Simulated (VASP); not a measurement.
Input of a VASP 6.6.1 run:

File INCAR:

```
PREC     = Accurate       # precision mode
ENCUT    = 520            # plane-wave cutoff, eV
EDIFF    = 1E-7           # SCF threshold, eV
ISMEAR   = -1             # smearing method
SIGMA    = 0.1            # smearing width, eV
LREAL    = False          # projectors in reciprocal space
LASPH    = True           # aspherical terms in the spheres
NELM     = 60             # most SCF steps
ALGO     = Normal         # electronic algorithm
ISIF     = 2              # what is computed and relaxed
LWAVE    = False          # write WAVECAR
LCHARG   = False          # write CHGCAR
NBANDS   = 11             # bands
```

KPOINTS

```
regular mesh
0
Gamma
  26 26 26
```

Contents of POSCAR:

```
Ni
1.0
    0.0000000000      1.7104399105      1.7104399105
    1.7104399105      0.0000000000      1.7104399105
    1.7104399105      1.7104399105      0.0000000000
Ni
1
Direct
    0.0000000000      0.0000000000      0.0000000000
```

Potentials or basis: VASP PAW LDA potentials, release 64 (Ni).

Launch:

```sh
$ cat potpaw_LDA.64/Ni/POTCAR > POTCAR
$ mpirun -np 1 vasp_std > vasp.out
```

Question: What does it give for the band gap on the k mesh?

Answer: Zero (band 5 reaches 10.33 eV, above the bottom of band 6 at 9.24 eV).

Question: Predict the pressure.

Answer: 0.0 GPa.

Caveat: the run has no spin polarisation. Spin polarisation is off, so any magnetic state and its effect on volume and gap are missing.

The LDA single point behind this took 41 s (wall time) on one MPI rank of Intel Xeon 6975P-C. The host was shared, so the time is rough.
